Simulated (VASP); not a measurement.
Here is a VASP 6.6.1 calculation.

The input INCAR:

```
ALGO     = Normal         # electronic algorithm
EDIFF    = 1E-6           # SCF threshold, eV
ENCUT    = 520            # plane-wave cutoff, eV
GGA      = PE             # functional
ISIF     = 2              # what is computed and relaxed
ISMEAR   = 0              # smearing method
IVDW     = 12             # dispersion correction
LASPH    = True           # aspherical terms in the spheres
LCHARG   = False          # write CHGCAR
LREAL    = False          # projectors in reciprocal space
LWAVE    = False          # write WAVECAR
NBANDS   = 77             # bands
NELM     = 80             # most SCF steps
PREC     = Accurate       # precision mode
SIGMA    = 0.15           # smearing width, eV
```

The input KPOINTS:

```
k-points
0
Gamma
  4 4 1
```

Contents of POSCAR:

```
HPt12F
1.0
    5.5437170000      0.0000000000      0.0000000000
    2.7718590000      4.8010000000      0.0000000000
    0.0000000000      0.0000000000     16.5264260000
Pt F H
12 1 1
Direct
    0.1666665718      0.1666667361      0.0605091506
    0.6666666620      0.1666667361      0.0605091506
    0.1666666620      0.6666667361      0.0605091506
    0.6666665718      0.6666667361      0.0605091506
   -0.1744104112      0.3385644657      0.2000564429
    0.3252816957      0.3387835868      0.2003060432
   -0.1747533405      0.8388771089      0.2000875446
    0.3255135879      0.8384805249      0.2002953936
   -0.0181899144      0.0128843991      0.3397518011
    0.4833795665      0.0115588419      0.3401005154
   -0.0168780139      0.5115169756      0.3400007963
    0.4834872320      0.5113047282      0.3404788791
    1.1568419379      0.8408283691      0.5161661088
    1.2784383514      0.7188477401      0.4759678832
```

Potentials or basis: VASP PAW PBE potentials, release 64 (Pt, F, H).

The run is started by

```bash
$ cat potpaw_PBE.64/Pt/POTCAR potpaw_PBE.64/F/POTCAR potpaw_PBE.64/H/POTCAR > POTCAR
$ mpirun -np 1 vasp_std > vasp.out
```

Task: Predict the dispersion energy per atom.

Result: -0.451 eV.

Task: What does it give for the largest force?

Result: 0.251 eV/Å.

Forces in eV/Å, atoms in the order of the input:
```
Pt   0.006 -0.007 -0.011
Pt  -0.009  0.004  0.023
Pt   0.001  0.001  0.026
Pt  -0.005  0.003  0.029
Pt   0.008  0.003  0.021
Pt  -0.006  0.000  0.015
Pt  -0.003 -0.006  0.015
Pt   0.003  0.002  0.015
Pt   0.003  0.002 -0.031
Pt  -0.001 -0.001 -0.032
Pt  -0.002 -0.001 -0.037
Pt   0.005  0.001 -0.028
F   -0.088  0.154  0.173
H    0.088 -0.154 -0.177
```

Caveat: there is no dipole correction, which matters where the two faces differ.

Run time: the PBE+D3(BJ) single point behind this (14 atoms in its input) took 28 min of wall time on one MPI rank of Intel Xeon 8259CL. The host was shared, so the time is rough.
